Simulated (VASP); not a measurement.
# Si12ClO23 (a cell with a defect) in VASP: electric field gradients with r2SCAN

Aim: the electric field gradients of Si12ClO23 (a cell with a defect) with r2SCAN.

All numbers are computed with VASP 6.6.1; they aren't measurements. Logs are shortened: lines on timing, memory, paths and dates and some standing lists are left out, and cuts for length are marked.

### Step 1. The cell of the first run

The cell holds a defect, 36 atoms: a = 8.780 Å, b = 8.780 Å, c = 8.558 Å, α = 90.00°, β = 90.00°, γ = 120.00°.

### Step 2. Electric field gradients, r2SCAN

The input, POSCAR:

```
Si12ClO23
1.0
    7.6036108327      4.3899467611      0.0000000000
   -7.6036108327      4.3899467611      0.0000000000
    0.0000000000      0.0000000000      8.5584885400
Si O Cl
12 23 1
Direct
    0.3333333333      0.0000000000      1.0093524962
    0.6666666667      0.6666666667      0.9242819429
    0.0000000000      0.3333333333      0.9459286743
    0.3333333333      0.0000000000      0.4906475038
    0.6666666667      0.6666666667      0.5540713257
    0.0000000000      0.3333333333      0.5757180571
    0.3310983032      0.3481078302      0.0689409253
    0.6836761937      0.0022350302      0.0689409253
   -0.0147744969      0.6496571396      0.0689409253
    0.3355683635      0.3503428604      0.4310590747
    0.6814411635     -0.0022350302      0.4310590747
   -0.0170095270      0.6518921698      0.4310590747
    0.1323815650      0.2654005162      0.0041995234
    0.4736904768      0.9421660721      0.0509414338
    0.8082667342      0.6107723037     -0.0200077976
    0.2754994055      0.1403571435      0.4490585662
    0.5987338496      0.7990482316      0.4958004766
    0.9441056370      0.4749334009      0.5200077976
    0.1929761899      0.8018089287      0.4490585662
    0.5342851017      0.4663522846      0.4958004766
    0.8583999325      0.1358389029      0.5200077976
    0.3911672612      0.1981910713      0.0509414338
    0.7225610296      0.8641610971     -0.0200077976
    0.0679328171      0.5336477154      0.0041995234
    0.1974944305      0.3892276963      0.5200077976
    0.5315244046      0.0578339279      0.4490585662
    0.8669810487      0.7345994838      0.4958004766
    0.6666666667      0.6666666667      0.7390745646
    0.0000000000      0.3333333333      0.7609254354
    0.3333333333      0.3953197154      0.2500000000
    0.7286530487      0.0000000000      0.2500000000
   -0.0619863821      0.6046802846      0.2500000000
    0.1351422620      0.8596428565      0.0509414338
    0.4691722362      0.5250665991     -0.0200077976
    0.7996856179      0.2009517684      0.0041995234
    0.3333333333      0.0000000000      0.7500000000
```

The input, INCAR.step1:

```
ALGO = Normal
EDIFF = 1E-4
ENCUT = 520
GGA = PE
ISMEAR = -1
LASPH = T
LCHARG = F
LREAL = Auto
LUSENCCL = F
LWAVE = T
NBANDS = 120
NELECT = 192.0
NELM = 100
PREC = Accurate
SIGMA = 0.01
```

The input, INCAR.step2:

```
ALGO = Normal
EDIFF = 1E-8
ENCUT = 520
ISIF = 2
ISMEAR = -1
ISTART = 1
LASPH = T
LCHARG = F
LEFG = T
LMIXTAU = T
LREAL = Auto
LUSENCCL = F
LWAVE = F
METAGGA = R2SCAN
NBANDS = 120
NELECT = 192.0
NELM = 100
PREC = Accurate
SIGMA = 0.01
```

The input, KPOINTS:

```
k-points
0
Gamma
  3 3 2
```

Potentials or basis: VASP PAW PBE potentials, release 64 (Si, O, Cl).

Run with:

```bash
cat potpaw_PBE.64/Si/POTCAR potpaw_PBE.64/O/POTCAR potpaw_PBE.64/Cl/POTCAR > POTCAR
cp INCAR.step1 INCAR
mpirun -np 1 vasp_std > vasp.out
cp INCAR.step2 INCAR
mpirun -np 1 vasp_std > vasp.out
```

OUTCAR:

```text
EDIFF = 1E-8
   ENCUT = 520
   ISIF = 2
   ISMEAR = -1
   ISTART = 1
   LASPH = T
   LREAL = Auto
   METAGGA = R2SCAN
   NELECT = 192.0
   NELM = 100
   PREC = Accurate

 ion  position               nearest neighbor table
   1  0.333  0.000  0.009-  22 1.59  33 1.59  14 1.59  36 2.22   7 3.11   8 3.11   9 3.11
   2  0.667  0.667  0.924-  28 1.59  23 1.62  15 1.62  34 1.62   9 3.13   8 3.13   7 3.13
   3  0.000  0.333  0.946-  29 1.58  35 1.63  13 1.63  24 1.63   8 3.03   9 3.03   7 3.03
   4  0.333  0.000  0.491-  26 1.59  19 1.59  16 1.59  36 2.22  12 3.11  11 3.11  10 3.11
   5  0.667  0.667  0.554-  28 1.58  17 1.63  27 1.63  20 1.63  11 3.03  12 3.03  10 3.03
   6  0.000  0.333  0.576-  29 1.59  21 1.62  25 1.62  18 1.62  10 3.13  12 3.13  11 3.13
   7  0.331  0.348  0.069-  30 1.60  34 1.61  13 1.62  22 1.65   3 3.03  10 3.10   1 3.11   2 3.13
[... 33 lines left out ...]
  35  0.800  0.201  0.004-   8 1.62   3 1.63
  36  0.333  0.000  0.750-   1 2.22   4 2.22

  LATTYP: Found a hexagonal cell.
 ALAT       =     8.7798935222
 C/A-ratio  =     0.9747827258

  Lattice vectors:

 A1 = (   7.6036108327,   4.3899467611,   0.0000000000)
 A2 = (  -7.6036108327,   4.3899467611,   0.0000000000)
 A3 = (   0.0000000000,   0.0000000000,   8.5584885400)

Analysis of symmetry for initial positions (statically):
=====================================================================
 Subroutine PRICEL returns:
 Original cell was already a primitive cell.

 Routine SETGRP: Setting up the symmetry group for a
 hexagonal supercell.

 Subroutine GETGRP returns: Found  6 space group operations
 (whereof  1 operations were pure point group operations)
 out of a pool of 24 trial point group operations.

The static configuration has the point symmetry C_1 .
 The point group associated with its full space group is D_3 .

Analysis of symmetry for dynamics (positions and initial velocities):
=====================================================================
 Subroutine PRICEL returns:
 Original cell was already a primitive cell.

 Routine SETGRP: Setting up the symmetry group for a
 hexagonal supercell.

[... 877 lines left out ...]

  FORCE on cell =-STRESS in cart. coord.  units (eV):
  Direction    XX          YY          ZZ          XY          YZ          ZX
  --------------------------------------------------------------------------------------
  -------------------------------------------------------------------------------------
  Total      -18.4690707    -18.4690707      4.4280979      0.0000000      0.0000000     -0.0000000
  in kB      -51.7904187    -51.7904187     12.4171406      0.0000000      0.0000000     -0.0000000
  external PRESSURE =     -30.3878990 kB  Pullay stress =       0.0000000 kB

 VOLUME and BASIS-vectors are now :
 -----------------------------------------------------------------------------
  energy-cutoff  :      520.00
  volume of cell :      571.36
      direct lattice vectors                 reciprocal lattice vectors
     7.603610833  4.389946761  0.000000000     0.065758231  0.113896598 -0.000000000
    -7.603610833  4.389946761  0.000000000    -0.065758231  0.113896598  0.000000000
     0.000000000  0.000000000  8.558488540     0.000000000 -0.000000000  0.116843061

 POSITION                                       TOTAL-FORCE (eV/Angst)
 -----------------------------------------------------------------------------------
      2.53454      1.46332      0.08004         0.000000     -0.000000      0.218394
      0.00000      5.85326      7.91046         0.000000     -0.000000     -0.121393
     -2.53454      1.46332      8.09572         0.000000     -0.000000     -0.114659
      2.53454      1.46332      4.19920         0.000000     -0.000000     -0.218394
      0.00000      5.85326      4.74201         0.000000     -0.000000      0.114659
     -2.53454      1.46332      4.92728         0.000000     -0.000000      0.121393
[... 28 lines left out ...]
      4.55254      4.39274      0.03594         0.317752      0.020060      0.020946
      2.53454      1.46332      6.41887         0.000000     -0.000000     -0.000000
 -----------------------------------------------------------------------------------
    total drift:                               -0.000253     -0.000162     -0.000001

  FREE ENERGIE OF THE ION-ELECTRON SYSTEM (eV)
  ---------------------------------------------------
  free  energy   TOTEN  =      -355.1650251795 eV

  energy  without entropy=     -355.1650251795  energy(sigma->0) =     -355.16502518

 Electric field gradients (V/A^2)
---------------------------------------------------------------------
 ion       V_xx      V_yy      V_zz      V_xy      V_xz      V_yz
---------------------------------------------------------------------
   1     -42.623   -42.623    85.246    -0.000    -0.000     0.000
   2       2.552     2.552    -5.104     0.000    -0.000    -0.000
   3       2.916     2.916    -5.832    -0.000     0.000    -0.000
   4     -42.623   -42.623    85.246     0.000    -0.000     0.000
   5       2.916     2.916    -5.832     0.000    -0.000    -0.000
   6       2.552     2.552    -5.104     0.000    -0.000    -0.000
[... 28 lines left out ...]
  35     -26.782    74.175   -47.393    -3.969     1.788   -38.513
  36    -122.762  -122.761   245.523     0.000     0.000    -0.000
---------------------------------------------------------------------

 Electric field gradients after diagonalization (V/A^2)
 (convention: |V_zz| > |V_xx| > |V_yy|)
----------------------------------------------------------------------
 ion       V_xx      V_yy      V_zz     asymmetry (V_yy - V_xx)/ V_zz
----------------------------------------------------------------------
   1     -42.623   -42.623    85.246       0.000
   2       2.552     2.552    -5.104       0.000
   3       2.916     2.916    -5.832       0.000
   4     -42.623   -42.623    85.246       0.000
   5       2.916     2.916    -5.832       0.000
   6       2.552     2.552    -5.104       0.000
[... 28 lines left out ...]
  35     -58.579   -26.936    85.515       0.370
  36    -122.762  -122.761   245.523       0.000
----------------------------------------------------------------------

           NMR quadrupolar parameters

 Cq : quadrupolar parameter    Cq=e*Q*V_zz/h
 eta: asymmetry parameters     (V_yy - V_xx)/ V_zz
 Q  : nuclear electric quadrupole moment in mb (millibarn)
----------------------------------------------------------------------
 ion       Cq(MHz)       eta       Q (mb)
----------------------------------------------------------------------
   1       0.206       0.000       1.000
   2      -0.012       0.000       1.000
   3      -0.014       0.000       1.000
   4       0.206       0.000       1.000
   5      -0.014       0.000       1.000
   6      -0.012       0.000       1.000
[... 28 lines left out ...]
  35       0.207       0.370       1.000
  36       0.594       0.000       1.000
----------------------------------------------------------------------
```

OSZICAR.step1:

```text
N       E                     dE             d eps       ncg     rms          rms(c)
DAV:   1     0.139183364835E+04    0.13918E+04   -0.97169E+04  1464   0.144E+03
DAV:   2    -0.183215443718E+03   -0.15750E+04   -0.15366E+04  1784   0.342E+02
DAV:   3    -0.314751306720E+03   -0.13154E+03   -0.13093E+03  1688   0.106E+02
DAV:   4    -0.317191411276E+03   -0.24401E+01   -0.24323E+01  1728   0.154E+01
DAV:   5    -0.317256944487E+03   -0.65533E-01   -0.65458E-01  1712   0.237E+00    0.501E+01
DAV:   6    -0.279703444028E+03    0.37554E+02   -0.16320E+02  1656   0.355E+01    0.236E+01
DAV:   7    -0.279647088001E+03    0.56356E-01   -0.53121E+00  1840   0.648E+00    0.895E+00
DAV:   8    -0.279548255032E+03    0.98833E-01   -0.35332E-01  1736   0.242E+00    0.368E+00
DAV:   9    -0.279537354329E+03    0.10901E-01   -0.12127E-01  1736   0.158E+00    0.546E-01
DAV:  10    -0.279541821985E+03   -0.44677E-02   -0.28792E-02  1736   0.577E-01    0.486E-01
DAV:  11    -0.279542499757E+03   -0.67777E-03   -0.20647E-03  1696   0.174E-01    0.264E-01
DAV:  12    -0.279542560265E+03   -0.60509E-04   -0.99955E-04  1576   0.149E-01
   1 F= -.27954256E+03 E0= -.27954256E+03  d E =-.282859E-12
```

It took 3.7 min on 1 × NVIDIA H100 80GB with 1 thread of AMD EPYC 7R13 (Zen 3), shared host; peak memory 1.8 GiB.

Results:

```yaml
Free_energy: -355.1650 eV
Largest_force: 0.319 eV/Å
Largest_electric_field_gradient_by_atom: Si +85.2, -5.1, -5.8, +19.9 (each value once); O +85.5, +92.0, +92.3, +91.3, +85.4 (each value once); Cl +245.5 V/Å²
```

Forces in eV/Å, atoms in the order of the input:
```
Si   0.000  0.000  0.218
Si   0.000  0.000 -0.121
Si   0.000  0.000 -0.115
Si   0.000  0.000 -0.218
Si   0.000  0.000  0.115
Si   0.000  0.000  0.121
Si  -0.012  0.034  0.055
Si   0.036 -0.007  0.055
Si  -0.024 -0.027  0.055
Si  -0.036 -0.007 -0.055
Si   0.012  0.034 -0.055
Si   0.024 -0.027 -0.055
O   -0.176  0.265  0.021
O   -0.167  0.223 -0.073
O   -0.122  0.177  0.089
O    0.167  0.223  0.073
O    0.176  0.265 -0.021
O    0.122  0.177 -0.089
O   -0.276  0.033  0.073
O   -0.318  0.020 -0.021
O   -0.215  0.017 -0.089
O   -0.109 -0.256 -0.073
O   -0.093 -0.194  0.089
O   -0.142 -0.285  0.021
O    0.093 -0.194 -0.089
O    0.109 -0.256  0.073
O    0.142 -0.285 -0.021
O    0.000  0.000 -0.019
O    0.000  0.000  0.019
O    0.227 -0.131  0.000
O   -0.227 -0.131  0.000
O    0.000  0.262  0.000
O    0.276  0.033 -0.073
O    0.215  0.017  0.089
O    0.318  0.020  0.021
Cl   0.000  0.000  0.000
```

Electric field gradients, principal values (V/Å²):
```
 atom     least    middle  greatest (by size)
 1 Si   -42.623   -42.623              85.246
 2 Si     2.552     2.552              -5.104
 3 Si     2.916     2.916              -5.832
 4 Si   -42.623   -42.623              85.246
 5 Si     2.916     2.916              -5.832
 6 Si     2.552     2.552              -5.104
 7 Si    -6.610   -13.252              19.862
 8 Si    -6.611   -13.252              19.863
 9 Si    -6.610   -13.252              19.862
10 Si    -6.610   -13.252              19.862
11 Si    -6.611   -13.252              19.863
12 Si    -6.610   -13.252              19.862
 13 O   -26.931   -58.578              85.510
 14 O   -39.960   -52.033              91.993
 15 O   -37.568   -54.759              92.327
 16 O   -39.960   -52.035              91.995
 17 O   -26.931   -58.579              85.510
 18 O   -37.566   -54.759              92.326
 19 O   -39.961   -52.036              91.998
 20 O   -26.935   -58.578              85.512
 21 O   -37.570   -54.761              92.330
 22 O   -39.960   -52.034              91.994
 23 O   -37.565   -54.762              92.326
 24 O   -26.934   -58.577              85.511
 25 O   -37.569   -54.758              92.327
 26 O   -39.960   -52.033              91.993
 27 O   -26.932   -58.578              85.509
 28 O   -45.650   -45.650              91.300
 29 O   -45.646   -45.652              91.298
 30 O   -31.671   -53.776              85.447
 31 O   -31.671   -53.772              85.443
 32 O   -31.671   -53.776              85.447
 33 O   -39.961   -52.036              91.997
 34 O   -37.567   -54.758              92.325
 35 O   -26.936   -58.579              85.515
36 Cl  -122.761  -122.762             245.523
```

Caveat: the cell carries a net charge on a neutralising background, which shifts energy and pressure; the cell is charged against a uniform background, so pressure and absolute levels hang on convention; without QUAD_EFG the Cq values of the log hold for a quadrupole moment of 1 mb, not for the nuclei; the PAW data sets were made with another functional, which shifts forces and pressure a little.
